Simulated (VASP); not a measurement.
Set up this calculation in VASP 6.6.1, as the native input.

```
Task                   : single point
Functional             : PBE
Potentials or basis    : VASP PAW PBE potentials, release 64 (Na_pv, S)
Cutoff                 : 520 eV
k mesh                 : 2 × 2 × 2, shifted
Occupations            : fermi-dirac, width 0.0689 eV
Spin                   : no spin polarisation
Dipole correction      : no
Further INCAR settings : LREAL = Auto; ALGO = Normal; EDIFF = 1e-06; NBANDS = 75
```

The structure of Na2S lies in POSCAR:

```
Na2S
1.0
   -6.5692198026     -3.2846099013     -3.2846099013
   -3.2846099013     -6.5692198026      3.2846099013
   -6.5692198026      3.2846099013      3.2846099013
Na S
12 6
Direct
    0.2494496885      0.6750002994      0.1503707487
    0.9282701523      0.3769754615      0.1056996144
    0.6368639594     -0.0168441109      0.1324409939
    0.4796092882      0.3145818522      0.6198071647
    0.1033008262      1.0421224345      0.6005270974
    0.7780796635      0.6363674011      0.6395238896
    0.5100389545      0.6815071096      0.3546144093
    0.2194459987      0.3275475726      0.3656301771
    0.8994202525     -0.0266678041      0.4061486874
    0.6905790646      0.3110102460      0.9079219724
    0.3509249555      0.0276938011      0.8549676626
    0.0801213106      0.6571398324      0.8496568341
    0.6887406677      0.6586869466     -0.0035405270
    0.3044835450      0.3790768779      0.0337635224
    0.0042392147      0.0174665085      0.0021121230
    0.8324821157      0.3220555962      0.4891801609
    0.5152837681      0.9884652255      0.4855868879
    0.2077601361      0.6296351963      0.5019981214
```

This cell differs from its parent crystal: dynamics (nvt nose hoover) at 800 K, volume x 1.02, from the last frame before.

One way to write it, as run:

INCAR

```
PREC = Accurate
ENCUT = 520
EDIFF = 1E-6
ISMEAR = -1
SIGMA = 0.0689
LREAL = Auto
LASPH = True
NELM = 100
ALGO = Normal
ISIF = 2
LWAVE = False
LCHARG = True
GGA = PE
LELF = True
LVHAR = True
NBANDS = 75
```

KPOINTS

```
Automatic mesh
0
Gamma
  2 2 2
  0.5 0.5 0.5
```

Potentials or basis: VASP PAW PBE potentials, release 64 (Na_pv, S).

Command:

```sh
$ cat potpaw_PBE.64/Na_pv/POTCAR potpaw_PBE.64/S/POTCAR > POTCAR
$ mpirun -np 1 vasp_std > vasp.out
```

Results of the run:

| Item | Value |
| --- | --- |
| Pressure | 1.5 GPa |
| Largest force | 1.859 eV/Å |
| Band gap on the k mesh | 3.00 eV |

Caveat: the atoms stand as in a frame of molecular dynamics; a shifted mesh leaves out Γ, where band edges can lie; forces of over 1 eV/Å act on the atoms, so gaps and moduli don't describe the material at rest.

It took 4.3 min on 1 thread of Intel(R) Xeon(R) 6975P-C (Granite Rapids), on a shared host, peak memory 0.52 GiB.
